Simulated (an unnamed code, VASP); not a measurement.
PbO in VASP and in the unnamed code

```
Pb O
1.0
     0.00000    2.79878    2.79878
     2.79878    0.00000    2.79878
     2.79878    2.79878    0.00000
Pb O
1 1
Direct
  0.00000 0.00000 0.00000
  0.25000 0.25000 0.25000
```

Alike in both runs: task single point; functional PBE-based global hybrid with a share of 0.4 of exact exchange; k mesh 4 × 4 × 4; no spin polarisation.

|  | VASP | unnamed code |
| --- | --- | --- |
| version | VASP 6.6.1 | unnamed code |
| potentials or method | VASP PAW PBE potentials, release 64 (Pb_d, O) | plane waves |
| plane-wave cutoff (eV) | 520 | 420 |
| occupations | gaussian, width 0.01 eV | fixed |
| valence electrons in the cell | 20 | 20 |

The unnamed code gave:

```
gap on the k mesh at the Fermi level (eV) : 2.52
pressure (GPa)                            : -0.8
```

Problem. Which values does VASP return?

Solution. gap on the k mesh at the Fermi level (eV): 2.59; pressure (GPa): -0.9.

VASP's potentials were made for PBE, not for PBE-based global hybrid. The unnamed code's warnings: stress exchange threshold loose, stress scf threshold loose.

The k mesh is coarse, so the values compare programs but aren't converged. Spin-orbit coupling is off throughout.

Cost of the runs:

- unnamed code: 11 s of wall time on 4 threads of an Arm Neoverse N1, started by `dft run input.yaml --threads 4 --pin off --max-ram 3686MiB --backend cpu --events-out ev --progress --plain --runs-dir out`.

Each run was timed once on a shared host, so it is rough. A time includes anything else that the run computed. The unnamed code was a development build. These times show the scale of the cost.
